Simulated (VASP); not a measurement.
# PaGeRh (P-6m2) in VASP: relaxation of shape and atoms at fixed volume with PBEsol

Aim: the relaxation of shape and atoms at fixed volume of PaGeRh with PBEsol.

Everything below comes from runs of VASP 6.6.1. Logs are shortened: lines on timing, memory, paths and dates and some standing lists are left out, and cuts for length are marked.

### 1 The cell of the first run

It takes space group P-6m2 (No. 187, hexagonal). Conventional cell: a = 4.321 Å, b = 4.321 Å, c = 3.452 Å, α = 90.00°, β = 90.00°, γ = 120.00°. Pa (site symmetry -6m2) has 6 Rh at 3.03 Å and 6 Ge at 3.03 Å and 2 Pa at 3.45 Å within 4.0 Å. Within 3.3 Å of Rh (site symmetry -6m2) lie 3 Ge at 2.50 Å and 6 Pa at 3.03 Å. Ge (site symmetry -6m2) has 3 Rh at 2.50 Å and 6 Pa at 3.03 Å within 3.3 Å.

### 2 Relaxation of shape and atoms at fixed volume, PBEsol, collinear spin

INCAR

```
SYSTEM = PaGeRh
ALGO = Normal
EDIFF = 1E-6
EDIFFG = -0.01
ENCUT = 600
GGA = PS
IBRION = 2
ISIF = 4
ISMEAR = 0
ISPIN = 2
LASPH = .True.
LCHARG = .False.
LMAXMIX = 6
LORBIT = 11
LREAL = .False.
LWAVE = .False.
MAGMOM = 0.05 0 0
NELM = 150
NSW = 60
PREC = Accurate
SIGMA = 0.05
```

KPOINTS

```
k-points
0
Gamma
  8 8 10
  0 0 0
```

POSCAR

```
PaGeRh
1.0
    4.3214775735      0.0000000000      0.0000000000
   -2.1607387868      3.7425093606      0.0000000000
    0.0000000000      0.0000000000      3.4519703590
Pa Rh Ge
1 1 1
Direct
    0.0000000000      0.0000000000      0.0000000000
    0.6666666667      0.3333333333      0.5000000000
    0.3333333333      0.6666666667      0.5000000000
```

Potentials or basis: VASP PAW PBE potentials, release 64 (Pa, Rh_pv, Ge_d).

Launch:

```
$ cat potpaw_PBE.64/Pa/POTCAR potpaw_PBE.64/Rh_pv/POTCAR potpaw_PBE.64/Ge_d/POTCAR > POTCAR
$ mpirun -np 1 vasp_std > vasp.out
```

OUTCAR:

```text
SYSTEM = PaGeRh
   EDIFF = 1E-6
   EDIFFG = -0.01
   ENCUT = 600
   GGA = PS
   IBRION = 2
   ISIF = 4
   ISMEAR = 0
   ISPIN = 2
   LASPH = .True.
   LORBIT = 11
   LREAL = .False.
   NELM = 150
   NSW = 60
   PREC = Accurate

 ion  position               nearest neighbor table
   1  0.000  0.000  0.000-   2 3.03   3 3.03   2 3.03   3 3.03   2 3.03   2 3.03   3 3.03   3 3.03
                             2 3.03   2 3.03   3 3.03   3 3.03
   2  0.667  0.333  0.500-   3 2.50   3 2.50   3 2.50   1 3.03   1 3.03   1 3.03   1 3.03   1 3.03
                             1 3.03
   3  0.333  0.667  0.500-   2 2.50   2 2.50   2 2.50   1 3.03   1 3.03   1 3.03   1 3.03   1 3.03
                             1 3.03

  LATTYP: Found a hexagonal cell.
 ALAT       =     4.3214775735
 C/A-ratio  =     0.7987940005

  Lattice vectors:

 A1 = (   4.3214775735,   0.0000000000,   0.0000000000)
 A2 = (  -2.1607387868,   3.7425093606,   0.0000000000)
 A3 = (   0.0000000000,   0.0000000000,   3.4519703590)

Analysis of symmetry for initial positions (statically):
=====================================================================
 Subroutine PRICEL returns:
 Original cell was already a primitive cell.

 Routine SETGRP: Setting up the symmetry group for a
 hexagonal supercell.

 Subroutine GETGRP returns: Found 12 space group operations
 (whereof 12 operations were pure point group operations)
 out of a pool of 24 trial point group operations.

The static configuration has the point symmetry D_3h.

Analysis of symmetry for dynamics (positions and initial velocities):
=====================================================================
 Subroutine PRICEL returns:
 Original cell was already a primitive cell.

 Routine SETGRP: Setting up the symmetry group for a
 hexagonal supercell.

 Subroutine GETGRP returns: Found 12 space group operations
 (whereof 12 operations were pure point group operations)
 out of a pool of 24 trial point group operations.

The dynamic configuration has the point symmetry D_3h.

Analysis of structural, dynamic, and magnetic symmetry:
=====================================================================
 Subroutine PRICEL returns:
 Original cell was already a primitive cell.

 Routine SETGRP: Setting up the symmetry group for a
 hexagonal supercell.

 Subroutine GETGRP returns: Found 12 space group operations
 (whereof 12 operations were pure point group operations)
 out of a pool of 24 trial point group operations.

The overall configuration has the point symmetry D_3h.

 Subroutine INISYM returns: Found 12 space group operations
 (whereof 12 operations are pure point group operations),
 and found     1 'primitive' translations

----------------------------------------------------------------------------------------

                                     Primitive cell

  volume of cell :      55.8293

  direct lattice vectors                    reciprocal lattice vectors
     4.321477574  0.000000000  0.000000000     0.231402335  0.133600200  0.000000000
    -2.160738787  3.742509361  0.000000000     0.000000000  0.267200400  0.000000000
     0.000000000  0.000000000  3.451970359     0.000000000  0.000000000  0.289689625

  length of vectors
     4.321477574  4.321477574  3.451970359     0.267200400  0.267200400  0.289689625

  position of ions in fractional coordinates (direct lattice)
     0.000000000  0.000000000  0.000000000
     0.666666667  0.333333333  0.500000000
     0.333333333  0.666666667  0.500000000

  ion indices of the primitive-cell ions
   primitive index   ion index
                 1           1
                 2           2
                 3           3

----------------------------------------------------------------------------------------

 KPOINTS: k-points

Automatic generation of k-mesh.
 Grid dimensions read from file:
 generate k-points for:    8    8   10

 Generating k-lattice:

  Cartesian coordinates                     Fractional coordinates (reciprocal lattice)
     0.028925292  0.016700025  0.000000000     0.125000000  0.000000000  0.000000000
     0.000000000  0.033400050  0.000000000     0.000000000  0.125000000  0.000000000
     0.000000000  0.000000000  0.028968963     0.000000000  0.000000000  0.100000000

  Length of vectors
     0.033400050  0.033400050  0.028968963

  Shift w.r.t. Gamma in fractional coordinates (k-lattice)
     0.000000000  0.000000000  0.000000000

 Subroutine IBZKPT returns following result:
 ===========================================

 Found     60 irreducible k-points:

 Following reciprocal coordinates:
            Coordinates               Weight
  0.000000  0.000000  0.000000      1.000000
  0.125000  0.000000  0.000000      6.000000
  0.250000  0.000000  0.000000      6.000000
  0.375000 -0.000000  0.000000      6.000000
  0.500000  0.000000  0.000000      3.000000
  0.125000  0.125000  0.000000      6.000000
[... 16 lines left out ...]
  0.250000  0.000000  0.200000     12.000000
  0.375000 -0.000000  0.200000     12.000000
 [... further k-points ...]
   k-points           NKPTS =     60   k-points in BZ     NKDIM =     60   number of bands    NBANDS=     25
   number of dos      NEDOS =    301   number of ions     NIONS =      3
   total plane-waves  NPLWV =  36288
   dimension x,y,z NGX =    36 NGY =   36 NGZ =   28
   dimension x,y,z NGXF=    72 NGYF=   72 NGZF=   56
   ions per type =               1   1   1
   NGX,Y,Z   is equivalent  to a cutoff of  13.85, 13.85, 13.48 a.u.
   NGXF,Y,Z  is equivalent  to a cutoff of  27.70, 27.70, 26.97 a.u.
 SYSTEM =  PaGeRh
   PREC   = accura    normal or accurate (medium, high low for compatibility)
   ISTART =      0    job   : 0-new  1-cont  2-samecut
   ICHARG =      2    charge: 1-file 2-atom 10-const
   ISPIN  =      2    spin polarized calculation?
   LNONCOLLINEAR =      F non collinear calculations
   LSORBIT =      F    spin-orbit coupling
   LASPH  =      T    aspherical Exc in radial PAW
   ENCUT  =  600.0 eV  44.10 Ry    6.64 a.u.   8.63  8.63  6.89*2*pi/ulx,y,z
   NELM   =    150;   NELMIN=  2; NELMDL= -5     # of ELM steps
   EDIFF  = 0.1E-05   stopping-criterion for ELM
   LREAL  =      F    real-space projection
   EDIFFG = -.1E-01   stopping-criterion for IOM
   NSW    =     60    number of steps for IOM
   IBRION =      2    ionic relax: 0-MD 1-quasi-New 2-CG
   NFREE  =      1    steps in history (QN), initial steepest desc. (CG)
   ISIF   =      4    stress and relaxation
   ISYM   =      2    0-nonsym 1-usesym 2-fastsym
   POTIM  = 0.5000    time-step for ionic-motion
   TEBEG  =    0.0;   TEEND  =   0.0 temperature during run
   PSTRESS=    0.0 pullay stress
   NELECT =      42.0000    total number of electrons
   NUPDOWN=      -1.0000    fix difference up-down
   EMIN   =  10.00;   EMAX   =-10.00  energy-range for DOS
[... 5 lines left out ...]
     AMIX     =   0.40;   BMIX     =  1.00
     AMIX_MAG =   1.60;   BMIX_MAG =  1.00
  volume/ion in A,a.u.               =      18.61       125.58
  Fermi-wavevector in a.u.,A,eV,Ry     =   1.488917  2.813645 30.162404  2.216874
  Thomas-Fermi vector in A             =   2.601891
   LORBIT       =     11    0 simple, 1 ext, 2 COOP (PROOUT), +10 PAW based schemes
   GGA     = PS    functional components
   LHFCALC =     F    Hartree Fock is set to
   AEXX    =    0.0000 exact exchange contribution
   IVDW    =     0    specifies the selected vdW correction
   LEPSILON=     F    determine dielectric tensor
   LRPA    =     F    only Hartree local field effects (RPA)
 conjugate gradient relaxation of ions
 spin polarized calculation
 Gauss-broadening in eV      SIGMA  =   0.05
  energy-cutoff  :      600.00
  volume of cell :       55.83
 maximum number of plane-waves:      1886
 NGX is ok and might be reduce to    36
   NGX = 17   NGY = 17   NGZ = 13

--------------------------------------- Ionic step        1  -------------------------------------------

 number of electron      42.0000006 magnetization      -0.0000677

 number of electron      42.0000006 magnetization       0.0000770

 Free energy of the ion-electron system (eV)
  ---------------------------------------------------
  ext. energy  EPLUGINS =         0.00000000
  ---------------------------------------------------
  free energy    TOTEN  =       -25.80868763 eV

  energy without entropy =      -25.80557341  energy(sigma->0) =      -25.80713052

------------------------ aborting loop because EDIFF is reached ----------------------------------------

  FORCE on cell =-STRESS in cart. coord.  units (eV):
  Direction    XX          YY          ZZ          XY          YZ          ZX
  --------------------------------------------------------------------------------------
  -------------------------------------------------------------------------------------
  Total        0.2549008      0.2549008     -0.8535222     -0.0000000      0.0000000     -0.0000000
  in kB        7.3150875      7.3150875    -24.4941948     -0.0000000      0.0000000     -0.0000000
  external PRESSURE =      -3.2880066 kB  Pullay stress =       0.0000000 kB
[... 63 lines left out ...]
--------------------------------------- Ionic step        3  -------------------------------------------

 number of electron      42.0000003 magnetization      -0.0000117

 number of electron      42.0000003 magnetization       0.0000020

 Free energy of the ion-electron system (eV)
  ---------------------------------------------------
  ext. energy  EPLUGINS =         0.00000000
  ---------------------------------------------------
  free energy    TOTEN  =       -25.81831594 eV

  energy without entropy =      -25.81554393  energy(sigma->0) =      -25.81692994

 E-fermi :  10.8811     XC(G=0): -12.6152

 val. band max:       10.8675976848   @ k =   0.2500   0.2500   0.1000
 cond. band min:      10.8836436311   @ k =   0.3750   0.1250   0.5000
 fundamental gap:      0.0160459463
 Fermi energy:        10.8811232780

 spin component 1

 k-point     1 :       0.0000    0.0000    0.0000
  band No.  band energies     occupation
      1     -35.5024      1.00000
      2     -35.5024      1.00000
      3     -35.3525      1.00000
      4     -31.2518      1.00000
      5     -13.1206      1.00000
      6     -13.0974      1.00000
[... 661 lines left out ...]
     24      11.9040      0.00000
     25      12.0230      0.00000

 [... further k-points ...]

 spin component 2

 k-point     1 :       0.0000    0.0000    0.0000
  band No.  band energies     occupation
      1     -35.5024      1.00000
      2     -35.5024      1.00000
      3     -35.3525      1.00000
      4     -31.2518      1.00000
      5     -13.1206      1.00000
      6     -13.0974      1.00000
[... 693 lines left out ...]
  FREE ENERGIE OF THE ION-ELECTRON SYSTEM (eV)
  ---------------------------------------------------
  free  energy   TOTEN  =       -25.8183159396 eV

  energy  without entropy=      -25.8155439317  energy(sigma->0) =      -25.81692994

 reached required accuracy - stopping structural energy minimisation

 total charge

# of ion       s       p       d       f       tot
--------------------------------------------------
    1        2.180   5.928   1.330   1.273  10.711
    2        0.430   6.279   7.230   0.000  13.939
    3        1.135   1.316  10.064   0.000  12.515
--------------------------------------------------
tot          3.745  13.523  18.625   1.273  37.165

 magnetization (x)

# of ion       s       p       d       f       tot
--------------------------------------------------
    1        0.000  -0.000  -0.000  -0.000  -0.000
    2        0.000  -0.000   0.000   0.000   0.000
    3       -0.000  -0.000   0.000   0.000  -0.000
--------------------------------------------------
tot          0.000  -0.000   0.000  -0.000  -0.000
```

It took 14 min on 1 thread of AMD EPYC 7R43 (Zen 3), shared host; peak memory 0.33 GiB.

What came out:

```
Free energy                                           : -25.8183 eV
Energy gained by relaxing                             : 3.2 meV/atom
Ionic steps                                           : 3
Pressure after relaxing                               : -1.4 GPa
Band gap on the k mesh                                : zero (filled and empty bands overlap)
Net moment                                            : 0.00 μB per cell
Valence electrons inside the program's atomic spheres : Pa 10.71; Rh 13.94; Ge 12.52
```

Step by step:
```csv
step,energy change (eV),largest force (eV/Å),pressure (GPa),volume (Å³)
1,0.0000,0.0000,-0.33,55.83
2,-0.0087,0.0000,-1.06,55.83
3,-0.0096,0.0000,-1.36,55.83
```

Final structure:
```cif
data_structure
_symmetry_space_group_name_H-M 'P 1'
_symmetry_Int_Tables_number 1
_cell_length_a 4.3585
_cell_length_b 4.3585
_cell_length_c 3.3935
_cell_angle_alpha 90.000
_cell_angle_beta 90.000
_cell_angle_gamma 120.000
_cell_volume 55.83
loop_
_atom_site_label
_atom_site_type_symbol
_atom_site_fract_x
_atom_site_fract_y
_atom_site_fract_z
_atom_site_occupancy
Pa1 Pa 0.00000 0.00000 0.00000 1
Rh1 Rh 0.66667 0.33333 0.50000 1
Ge1 Ge 0.33333 0.66667 0.50000 1
```

Caveat: the PAW data sets were made with another functional, which shifts forces and pressure a little; spin-orbit coupling is left out, which moves the levels of the heavy elements.
